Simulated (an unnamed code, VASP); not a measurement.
# Os in VASP and in the unnamed code

INCAR

```
PREC = Accurate ; ENCUT = 520
EDIFF = 1E-7 ; ISMEAR = -1
SIGMA = 0.1 ; LREAL = False
LASPH = True ; NELM = 100
ALGO = Normal ; ISIF = 2
LWAVE = False ; LCHARG = False
GGA = CA ; NBANDS = 15
```

The input KPOINTS:

```
Automatic mesh
0
Gamma
  13 13 8
```

File POSCAR:

```
Os
1.0
    2.7175247593      0.0000000000      0.0000000000
   -1.3587623796      2.3534454770      0.0000000000
    0.0000000000      0.0000000000      4.2844606214
Os
2
Direct
    0.3333333333      0.6666666667      0.2500000000
    0.6666666667      0.3333333333      0.7500000000
```

Input for the unnamed code:

```yaml
crystal:
  lattice:
    - [2.7175247593, 0.0, 0.0]
    - [-1.3587623796, 2.353445477, 0.0]
    - [0.0, 0.0, 4.2844606214]
  atoms:
    - { symbol: Os, position: [0.3333333333, 0.6666666667, 0.25] }
    - { symbol: Os, position: [0.6666666667, 0.3333333333, 0.75] }
hamiltonian:
  xc: lda
  pseudopotentials:
    kind: paw
    paw:
      Os: "pseudopotentials/Os.paw"
basis:
  ecutwfc: 500
  fft_grid_basis: typed
kpoints:
  mp_grid: { grid: [13, 13, 8], shift: [0, 0, 0] }
magnetization:
  spin_polarized: false
scf:
  occupations: { method: fermi_dirac, width: 0.1 }
  lower_state_search: "off"
output:
  stress: true
```

Alike in both runs: task single point; functional LDA; k mesh 13 × 13 × 8; occupations fermi-dirac, width 0.1 eV; no spin polarisation.

|  | VASP | unnamed code |
| --- | --- | --- |
| version | VASP 6.6.1 | unnamed code |
| potentials or method | VASP PAW LDA potentials, release 64 (Os), cutoff 520 eV | plane waves (500 eV) with PAW, scalar-relativistic |
| valence electrons in the cell | 16 | 32 |

```tsv
	VASP	unnamed code	unnamed code less VASP
pressure (GPa)	1.1	0.1	-1.01
traceless stress, the component that is largest in VASP (GPa)	-0.59	-0.50	+0.088
```

LDA's correlation is that of Perdew and Zunger in VASP and of Perdew and Wang (1992) in the unnamed code. VASP's potentials hold 16 valence electrons a cell and the unnamed code's 32, so a difference there can come from the potentials and not from the codes.

Spin-orbit coupling is off throughout.

Run times:

- unnamed code: 1.4 s of wall time on 2 threads of an Arm Neoverse V2, started by `dft run input.yaml --threads 2 --pin off --max-ram 5120MiB --backend cpu --events-out ev --progress --plain --runs-dir out`.

Each time is that of a single run on a shared host, so it is rough. A run may also have computed things that aren't shown. The unnamed code was a development build. These times show the scale of the cost.
